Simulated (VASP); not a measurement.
# Si12O24F (a cell with a defect) in VASP: further runs

The runs below take Si12O24F (a cell with a defect) through single point, with r2SCAN.

Everything below comes from runs of VASP 6.6.1. Logs are shortened: lines on timing, memory, paths and dates and some standing lists are left out, and cuts for length are marked.

## Step 1: The cell of the first run

The cell holds a defect, 37 atoms: a = 7.308 Å, b = 7.308 Å, c = 9.833 Å, α = 70.34°, β = 70.34°, γ = 71.27°.

## Step 2: Single point, r2SCAN

Contents of POSCAR:

```
Si12O24F
1.0
   -2.4582500000      4.2578140000      5.4070000000
    4.9165000000      0.0000000000      5.4070000000
    4.9165000000      8.5156280000      0.0000000000
Si O F
12 24 1
Direct
    0.9421265827      0.3914093892      0.0324483698
    0.5721882915      0.0985636967      0.9478804948
   -0.0169126286     -0.0095793263      0.2674360396
    0.9526500165      0.3869812023      0.5357691086
    0.5490444716      0.1056897618      0.4532447592
   -0.0197016085      0.0115715919      0.7714607525
    0.4011616000      0.9220579302      0.2830626847
    0.0854786358      0.5790286696      0.2080930341
    0.5076079646      0.5179686953      0.5022876413
    0.4150343103      0.9110664850      0.7873458191
    0.0848635838      0.5995501391      0.7003607538
    0.5073368226      0.5077600888      0.0082189093
    0.3182979817      0.5817378978      0.1357861566
    0.4784883381      0.3238782237      0.9695770711
    0.9999709371      0.5377588576      0.0932891555
    0.0206991620      0.1606409526      0.1125818105
    0.4736282910      0.9577452988      0.1067785995
    0.1638661294      0.9412990269      0.3412657880
    0.3259624935      0.5776559641      0.6418120110
    0.4708589379      0.3279557468      0.4751861192
    1.0029846275      0.5530101940      0.5858395894
    0.0774159766      0.1655387118      0.6115974266
    0.5002626010      0.9420915695      0.6086631419
    0.1789909722      0.9278742026      0.8407491183
    0.7874541487      0.0698454629      0.3871853845
    0.9634479073      0.7957533134      0.2364854374
    0.4581846500      0.0807158494      0.3339792418
    0.4998691223      0.6955597661      0.3531812631
    0.0713712441      0.4037798563      0.3590966536
    0.7263729065      0.4910905668      0.5152467052
    0.8104510583      0.0034760732      0.9362353707
    0.9709826071      0.8207788133      0.7216536069
    0.4684331212      0.0732746650      0.8353151286
    0.5324650879      0.6894949639      0.8609822663
    0.0407195916      0.4282670923      0.8557719469
    0.7023935713      0.4379874163      0.0708204748
    0.7527419497      0.2340385201      0.7281194984
```

Contents of INCAR.step1:

```
ALGO = Normal
EDIFF = 1E-4
ENCUT = 520
GGA = PE
ISMEAR = 0
LASPH = T
LCHARG = F
LREAL = Auto
LWAVE = T
NBANDS = 124
NELECT = 200.0
NELM = 80
PREC = Accurate
SIGMA = 0.02
```

Contents of INCAR.step2:

```
ALGO = Normal
EDIFF = 1E-6
ENCUT = 520
ISIF = 2
ISMEAR = 0
ISTART = 1
LASPH = T
LCHARG = T
LELF = T
LMIXTAU = T
LREAL = Auto
LVHAR = T
LWAVE = F
METAGGA = R2SCAN
NBANDS = 124
NELECT = 200.0
NELM = 80
PREC = Accurate
SIGMA = 0.02
```

Contents of KPOINTS:

```
k-points
0
Gamma
  2 2 1
```

Potentials or basis: VASP PAW PBE potentials, release 64 (Si, O, F).

Run with:

```
$ cat potpaw_PBE.64/Si/POTCAR potpaw_PBE.64/O/POTCAR potpaw_PBE.64/F/POTCAR > POTCAR
$ cp INCAR.step1 INCAR
$ mpirun -np 1 vasp_std > vasp.out
$ cp INCAR.step2 INCAR
$ mpirun -np 1 vasp_std > vasp.out
```

OUTCAR:

```text
EDIFF = 1E-6
   ENCUT = 520
   ISIF = 2
   ISMEAR = 0
   ISTART = 1
   LASPH = T
   LREAL = Auto
   METAGGA = R2SCAN
   NELECT = 200.0
   NELM = 80
   PREC = Accurate

 ion  position               nearest neighbor table
   1  0.942  0.391  0.032-  15 1.60  35 1.61  16 1.61  36 1.61   3 3.06  11 3.07  12 3.08   8 3.11

   2  0.572  0.099  0.948-  33 1.62  14 1.62  17 1.63  31 1.63  37 2.21   6 2.89  10 3.06   7 3.08
                            12 3.10
   3  0.983  0.990  0.267-  25 1.60  18 1.60  26 1.61  16 1.61   7 2.98   1 3.06   8 3.06   5 3.09
[... 5 lines left out ...]
   6  0.980  0.012  0.771-  32 1.65  24 1.66  31 1.67  22 1.68  37 1.97   2 2.89   4 2.94  10 3.07
                            11 3.12
   7  0.401  0.922  0.283-  17 1.59  28 1.59  18 1.61  27 1.62   3 2.98   9 3.06   5 3.07   2 3.08

   8  0.085  0.579  0.208-  29 1.60  15 1.61  13 1.61  26 1.61   4 3.00  12 3.04   3 3.06   1 3.11

   9  0.508  0.518  0.502-  30 1.59  28 1.60  20 1.61  19 1.62  11 3.04   7 3.06   5 3.11
  10  0.415  0.911  0.787-  24 1.60  33 1.61  23 1.62  34 1.62  12 3.04   5 3.06   2 3.06   6 3.07

  11  0.085  0.600  0.700-  21 1.61  32 1.61  35 1.63  19 1.63   9 3.04   1 3.07   4 3.11   6 3.12

  12  0.507  0.508  0.008-  14 1.60  34 1.61  36 1.61  13 1.61   8 3.04  10 3.04   1 3.08   2 3.10
[... 23 lines left out ...]
  35  0.041  0.428  0.856-   1 1.61  11 1.63
  36  0.702  0.438  0.071-  12 1.61   1 1.61
  37  0.753  0.234  0.728-   6 1.97   4 2.17   2 2.21

  LATTYP: Found a base centered monoclinic cell.
 ALAT       =    11.8791653377
 B/A-ratio  =     0.7168540554
 C/A-ratio  =     0.8277517736
 COS(beta)  =    -0.4138758868

  Lattice vectors:

 A1 = (   2.4582500000,  -4.2578140000,  -5.4070000000)
 A2 = (  -4.9165000000,   0.0000000000,  -5.4070000000)
 A3 = (   4.9165000000,   8.5156280000,   0.0000000000)

Analysis of symmetry for initial positions (statically):
=====================================================================
 Subroutine PRICEL returns:
 Original cell was already a primitive cell.

 Routine SETGRP: Setting up the symmetry group for a
 base centered monoclinic supercell.

 Subroutine GETGRP returns: Found  1 space group operations
 (whereof  1 operations were pure point group operations)
 out of a pool of  4 trial point group operations.

The static configuration has the point symmetry C_1 .

Analysis of symmetry for dynamics (positions and initial velocities):
=====================================================================
 Subroutine PRICEL returns:
 Original cell was already a primitive cell.

 Routine SETGRP: Setting up the symmetry group for a
 base centered monoclinic supercell.

 Subroutine GETGRP returns: Found  1 space group operations
 (whereof  1 operations were pure point group operations)
 out of a pool of  4 trial point group operations.

The dynamic configuration has the point symmetry C_1 .

 Subroutine INISYM returns: Found  1 space group operations
 (whereof  1 operations are pure point group operations),
 and found     1 'primitive' translations

----------------------------------------------------------------------------------------

                                     Primitive cell

  volume of cell :     452.7507

  direct lattice vectors                    reciprocal lattice vectors
    -2.458250000  4.257814000  5.407000000    -0.101698363  0.058715576  0.092472721
     4.916500000  0.000000000  5.407000000     0.101698363 -0.058715576  0.092472721
     4.916500000  8.515628000  0.000000000     0.050849181  0.088073363 -0.046236360

  length of vectors
     7.308051869  7.308051809  9.833000177     0.149469996  0.149469996  0.111715521

  position of ions in fractional coordinates (direct lattice)
     0.942126583  0.391409389  0.032448370
     0.572188291  0.098563697  0.947880495
     0.983087371  0.990420674  0.267436040
[... 87 lines left out ...]
     0.050849181 -0.029357788  0.046236360     0.000000000  0.500000000  0.000000000
     0.050849181  0.088073363 -0.046236360    -0.000000000 -0.000000000  1.000000000

  Length of vectors
     0.074734998  0.074734998  0.111715521

  Shift w.r.t. Gamma in fractional coordinates (k-lattice)
     0.000000000  0.000000000  0.000000000

 -----------------------------------------------------------------------------
|                                                                             |
|           W    W    AA    RRRRR   N    N  II  N    N   GGGG   !!!           |
|           W    W   A  A   R    R  NN   N  II  NN   N  G    G  !!!           |
|           W    W  A    A  R    R  N N  N  II  N N  N  G       !!!           |
|           W WW W  AAAAAA  RRRRR   N  N N  II  N  N N  G  GGG   !            |
|           WW  WW  A    A  R   R   N   NN  II  N   NN  G    G                |
|           W    W  A    A  R    R  N    N  II  N    N   GGGG   !!!           |
|                                                                             |
[... 28 lines left out ...]
   NGXF,Y,Z  is equivalent  to a cutoff of  24.57, 24.57, 27.05 a.u.
 SYSTEM =  unknown system
   PREC   = accura    normal or accurate (medium, high low for compatibility)
   ISTART =      1    job   : 0-new  1-cont  2-samecut
   ICHARG =      0    charge: 1-file 2-atom 10-const
   ISPIN  =      1    spin polarized calculation?
   LNONCOLLINEAR =      F non collinear calculations
   LSORBIT =      F    spin-orbit coupling
   LASPH  =      T    aspherical Exc in radial PAW
   ENCUT  =  520.0 eV  38.22 Ry    6.18 a.u.  13.59 13.59 18.28*2*pi/ulx,y,z
   NELM   =     80;   NELMIN=  2; NELMDL=  0     # of ELM steps
   EDIFF  = 0.1E-05   stopping-criterion for ELM
   LREAL  =      T    real-space projection
   EDIFFG = 0.1E-04   stopping-criterion for IOM
   NSW    =      0    number of steps for IOM
   IBRION =     -1    ionic relax: 0-MD 1-quasi-New 2-CG
   NFREE  =      0    steps in history (QN), initial steepest desc. (CG)
   ISIF   =      2    stress and relaxation
   ISYM   =      2    0-nonsym 1-usesym 2-fastsym
   POTIM  = 0.5000    time-step for ionic-motion
   TEBEG  =    0.0;   TEEND  =   0.0 temperature during run
   PSTRESS=    0.0 pullay stress
   NELECT =     200.0000    total number of electrons
   NUPDOWN=      -1.0000    fix difference up-down
   EMIN   =  10.00;   EMAX   =-10.00  energy-range for DOS
   EFERMI =   0.00;   METHOD = LEGACY
   ISMEAR =     0;   SIGMA  =   0.02  broadening in eV -4-tet -1-fermi 0-gaus
   EFERMI_NEDOS =   21; number of points for ismear=-14 and -15
   IALGO  =     38    algorithm
   IMIX   =      4    mixing-type and parameters
     AMIX     =   0.40;   BMIX     =  1.00
     AMIX_MAG =   1.60;   BMIX_MAG =  1.00
  volume/ion in A,a.u.               =      12.24        82.58
  Fermi-wavevector in a.u.,A,eV,Ry     =   1.246805  2.356119 21.150559  1.554522
  Thomas-Fermi vector in A             =   2.380966
   LORBIT       =      0    0 simple, 1 ext, 2 COOP (PROOUT), +10 PAW based schemes
   METAGGA = R2SCAN    functional components
   LHFCALC =     F    Hartree Fock is set to
   AEXX    =    0.0000 exact exchange contribution
   IVDW    =     0    specifies the selected vdW correction
   LEPSILON=     F    determine dielectric tensor
   LRPA    =     F    only Hartree local field effects (RPA)
 non-spin polarized calculation
 Gauss-broadening in eV      SIGMA  =   0.02
  energy-cutoff  :      520.00
  volume of cell :      452.75
 maximum number of plane-waves:     12232
   NGX = 27   NGY = 27   NGZ = 37

 number of electron     200.0000007 magnetization

 Free energy of the ion-electron system (eV)
  ---------------------------------------------------
  ext. energy  EPLUGINS =         0.00000000
  ---------------------------------------------------
  free energy    TOTEN  =      -357.48603432 eV

  energy without entropy =     -357.48603432  energy(sigma->0) =     -357.48603432

 E-fermi :   1.3712     XC(G=0):  -9.8925

 val. band max:        1.2745944569   @ k =   0.5000   0.0000  -0.0000
 cond. band min:       7.3956975592   @ k =   0.0000   0.0000   0.0000
 fundamental gap:      6.1211031023
 Fermi energy:         1.3712011710

 k-point     1 :       0.0000    0.0000    0.0000
  band No.  band energies     occupation
      1     -21.7905      2.00000
      2     -19.6840      2.00000
      3     -19.2518      2.00000
      4     -19.0277      2.00000
      5     -18.9940      2.00000
      6     -18.7078      2.00000
[... 449 lines left out ...]
    111      11.1868      0.00000
    112      11.3066      0.00000
 [bands above 112 left out]

------------------------ aborting loop because EDIFF is reached ----------------------------------------

  FORCE on cell =-STRESS in cart. coord.  units (eV):
  Direction    XX          YY          ZZ          XY          YZ          ZX
  --------------------------------------------------------------------------------------
  -------------------------------------------------------------------------------------
  Total       10.2423501     17.9688867     14.6308146     -0.6839871     -2.2080060     -2.8062454
  in kB       36.2452508     63.5876337     51.7749870     -2.4204682     -7.8136102     -9.9306376
  external PRESSURE =      50.5359572 kB  Pullay stress =       0.0000000 kB

 VOLUME and BASIS-vectors are now :
 -----------------------------------------------------------------------------
  energy-cutoff  :      520.00
  volume of cell :      452.75
      direct lattice vectors                 reciprocal lattice vectors
    -2.458250000  4.257814000  5.407000000    -0.101698363  0.058715576  0.092472721
     4.916500000  0.000000000  5.407000000     0.101698363 -0.058715576  0.092472721
     4.916500000  8.515628000  0.000000000     0.050849181  0.088073363 -0.046236360

 POSITION                                       TOTAL-FORCE (eV/Angst)
 -----------------------------------------------------------------------------------
     -0.23209      4.28772      7.21043         0.040371      0.023085      0.019298
      3.73826     10.50807      3.62676        -0.019740     -0.006214     -0.021326
      3.76758      6.46319     10.67076         0.064618      0.019451      0.010795
      2.19485      8.61862      7.24339        -0.037224     -0.068757      0.119532
      1.39831      6.19739      3.54015         0.026673     -0.047448     -0.014153
      1.43996     10.74340      5.36304         0.004562      0.041523     -0.045615
[... 29 lines left out ...]
      0.77489      3.59374      6.16604         0.026711      0.014585      0.023050
      2.88002      9.40543      5.33552        -0.019137      0.126529     -0.203447
 -----------------------------------------------------------------------------------
    total drift:                               -0.009202      0.000799     -0.009614

  FREE ENERGIE OF THE ION-ELECTRON SYSTEM (eV)
  ---------------------------------------------------
  free  energy   TOTEN  =      -357.4860343225 eV

  energy  without entropy=     -357.4860343225  energy(sigma->0) =     -357.48603432
```

It took 13 min on 1 thread of AMD EPYC 9R45 (Zen 5), shared host; peak memory 0.62 GiB.

Results:

| Property | Result |
| --- | --- |
| Free energy | -357.4860 eV |
| Largest force | 0.240 eV/Å |

Forces on the atoms (eV/Å):
```
Si   0.040  0.023  0.019
Si  -0.020 -0.006 -0.021
Si   0.065  0.019  0.011
Si  -0.037 -0.069  0.120
Si   0.027 -0.047 -0.014
Si   0.005  0.042 -0.046
Si  -0.057  0.011  0.037
Si  -0.003 -0.065  0.066
Si  -0.053  0.021  0.020
Si  -0.062 -0.017  0.006
Si   0.068 -0.029  0.020
Si  -0.028  0.029 -0.003
O   -0.031 -0.064  0.055
O   -0.045  0.049  0.048
O    0.023  0.057 -0.013
O   -0.007 -0.002 -0.017
O    0.058 -0.038 -0.031
O    0.080 -0.021 -0.027
O    0.059 -0.060  0.012
O    0.049  0.025 -0.038
O    0.056 -0.012 -0.004
O    0.080 -0.011  0.010
O   -0.031  0.014 -0.023
O   -0.051 -0.045 -0.012
O   -0.019 -0.032  0.078
O    0.022  0.070  0.020
O   -0.016  0.019  0.003
O    0.010 -0.032  0.017
O   -0.018  0.056  0.051
O   -0.046  0.060 -0.149
O   -0.065  0.100 -0.090
O    0.012 -0.102  0.022
O   -0.064 -0.010 -0.053
O   -0.064 -0.037  0.016
O    0.058 -0.038  0.092
O    0.027  0.015  0.023
F   -0.019  0.127 -0.203
```

Caveat: the k points lie up to 0.70 Å⁻¹ apart; the cell carries a net charge on a neutralising background, which shifts energy and pressure; the cell is charged against a uniform background, so pressure and absolute levels hang on convention; the PAW data sets were made with another functional, which shifts forces and pressure a little.

## Step 3: Single point, r2SCAN

Contents of POSCAR:

```
Si12O24F
1.0
   -2.4582500000      4.2578140000      5.4070000000
    4.9165000000      0.0000000000      5.4070000000
    4.9165000000      8.5156280000      0.0000000000
Si O F
12 24 1
Direct
    0.9426343423      0.3919711691      0.0342734911
    0.5696823347      0.1017441495      0.9489532164
   -0.0180739876     -0.0092415293      0.2682427741
    0.9376018636      0.3821510493      0.5486883244
    0.5483085475      0.1066396678      0.4527353931
   -0.0046927662     -0.0014341064      0.7728558511
    0.3996609816      0.9235313616      0.2827154823
    0.0844177531      0.5747688569      0.2151896383
    0.5049569017      0.5188760926      0.4997286676
    0.4215444730      0.9116369585      0.7869615772
    0.0866550784      0.5939881619      0.7011772701
    0.5067306066      0.5089093046      0.0102867726
    0.3171372404      0.5817125839      0.1376716571
    0.4760715260      0.3250231661      0.9721861960
    1.0002070428      0.5365713926      0.0969839747
    0.0200458394      0.1603159139      0.1130754590
    0.4757713637      0.9575974176      0.1057108210
    0.1627440918      0.9448764002      0.3409809503
    0.3268308947      0.5769103666      0.6417250543
    0.4662225458      0.3276785084      0.4757040957
    1.0021447749      0.5510751252      0.5876488437
    0.0723523361      0.1553683963      0.6134118600
    0.4999256768      0.9423504468      0.6086338500
    0.1854422729      0.9258895192      0.8453413294
    0.7866770342      0.0712254996      0.3879494866
    0.9634176609      0.7960382296      0.2371252943
    0.4594701034      0.0804949419      0.3329516932
    0.4940023614      0.6968533811      0.3512648544
    0.0706868194      0.4027135875      0.3672815053
    0.7261444727      0.4948512735      0.5011840463
    0.8094674068      0.0137765362      0.9239436413
    0.9744875256      0.8139742832      0.7253937550
    0.4771470284      0.0788596297      0.8290717611
    0.5351801573      0.6908657092      0.8628559671
    0.0439185106      0.4258253400      0.8580777778
    0.7028244954      0.4386964959      0.0715317794
    0.7591809436      0.2964741331      0.7249123317
```

Contents of INCAR.step1:

```
SYSTEM = Si12O24F
ALGO     = Normal         ! electronic algorithm
EDIFF    = 1E-4           ! SCF threshold, eV
ENCUT    = 520            ! plane-wave cutoff, eV
GGA      = PE             ! functional
ISMEAR   = 0              ! smearing method
LASPH    = .True.         ! aspherical terms in the spheres
LCHARG   = .False.        ! write CHGCAR
LREAL    = Auto         
LWAVE    = .True.         ! write WAVECAR
NBANDS   = 124            ! bands
NELECT   = 200.0        
NELM     = 100            ! most SCF steps
PREC     = Accurate       ! precision mode
SIGMA    = 0.02           ! smearing width, eV
```

Contents of INCAR.step2:

```
SYSTEM = Si12O24F
ALGO     = Normal         ! electronic algorithm
EDIFF    = 1E-6           ! SCF threshold, eV
ENCUT    = 520            ! plane-wave cutoff, eV
ISIF     = 2              ! what is computed and relaxed
ISMEAR   = 0              ! smearing method
ISTART   = 1            
LASPH    = .True.         ! aspherical terms in the spheres
LCHARG   = .False.        ! write CHGCAR
LMIXTAU  = .True.       
LREAL    = Auto         
LWAVE    = .False.        ! write WAVECAR
METAGGA  = R2SCAN         ! meta-GGA
NBANDS   = 124            ! bands
NELECT   = 200.0        
NELM     = 100            ! most SCF steps
PREC     = Accurate       ! precision mode
SIGMA    = 0.02           ! smearing width, eV
```

Contents of KPOINTS:

```
k-points
0
Gamma
  2 2 1
  0 0 0
```

Potentials or basis: VASP PAW PBE potentials, release 64 (Si, O, F).

Run with:

```
$ cat potpaw_PBE.64/Si/POTCAR potpaw_PBE.64/O/POTCAR potpaw_PBE.64/F/POTCAR > POTCAR
$ cp INCAR.step1 INCAR
$ mpirun -np 1 vasp_std > vasp.out
$ cp INCAR.step2 INCAR
$ mpirun -np 1 vasp_std > vasp.out
```

Wall time 14 min (1 thread of AMD EPYC 9R45 (Zen 5), shared host); peak memory 0.63 GiB.

Results (log left out):

- Free energy: -357.7269 eV
- Largest force: 0.749 eV/Å

Forces on the atoms (eV/Å):
```
Si   0.034  0.053  0.011
Si   0.033 -0.031 -0.045
Si   0.039  0.032 -0.009
Si   0.126 -0.028 -0.116
Si  -0.005 -0.075 -0.054
Si  -0.200  0.215 -0.059
Si  -0.027 -0.061  0.023
Si   0.020  0.051 -0.010
Si  -0.005 -0.178 -0.050
Si  -0.134  0.046  0.089
Si  -0.029  0.020 -0.039
Si   0.006  0.040  0.002
O   -0.017 -0.034 -0.016
O   -0.025  0.048  0.021
O    0.033  0.124 -0.053
O   -0.020 -0.023 -0.052
O    0.005 -0.058 -0.006
O    0.131 -0.077 -0.010
O    0.010 -0.068  0.003
O    0.068  0.008 -0.076
O    0.016 -0.013 -0.119
O   -0.015 -0.016 -0.143
O   -0.052 -0.018 -0.029
O   -0.074  0.091 -0.007
O    0.015 -0.035  0.042
O    0.000  0.077 -0.009
O   -0.045  0.020  0.010
O   -0.020 -0.101 -0.146
O    0.066  0.223 -0.057
O   -0.167 -0.166  0.045
O   -0.094 -0.176  0.090
O   -0.034  0.009 -0.024
O   -0.135 -0.038  0.125
O   -0.067  0.051  0.040
O    0.027  0.049  0.067
O    0.022  0.034  0.015
F    0.513  0.001  0.546
```

Levels at points of the mesh, in eV from the Fermi level:
| k point | band 97 | band 98 | band 99 | band 100 | band 101 | band 102 | band 103 | band 104 |
| --- | --- | --- | --- | --- | --- | --- | --- | --- |
| (0.00, 0.00, 0.00) | -0.97 | -0.89 | -0.74 | -0.19 | 5.71 | 8.09 | 8.20 | 8.68 |
| (0.50, 0.00, 0.00) | -0.95 | -0.84 | -0.64 | -0.18 | 6.99 | 7.12 | 7.96 | 8.51 |
| (0.00, 0.50, 0.00) | -0.95 | -0.75 | -0.68 | -0.20 | 6.99 | 7.20 | 8.02 | 8.64 |
| (0.50, 0.50, 0.00) | -0.87 | -0.79 | -0.67 | -0.18 | 7.51 | 7.77 | 8.02 | 8.13 |

Caveat: the k points lie up to 0.70 Å⁻¹ apart; the cell carries a net charge on a neutralising background, which shifts energy and pressure; the cell is charged against a uniform background, so pressure and absolute levels hang on convention; the PAW data sets were made with another functional, which shifts forces and pressure a little.
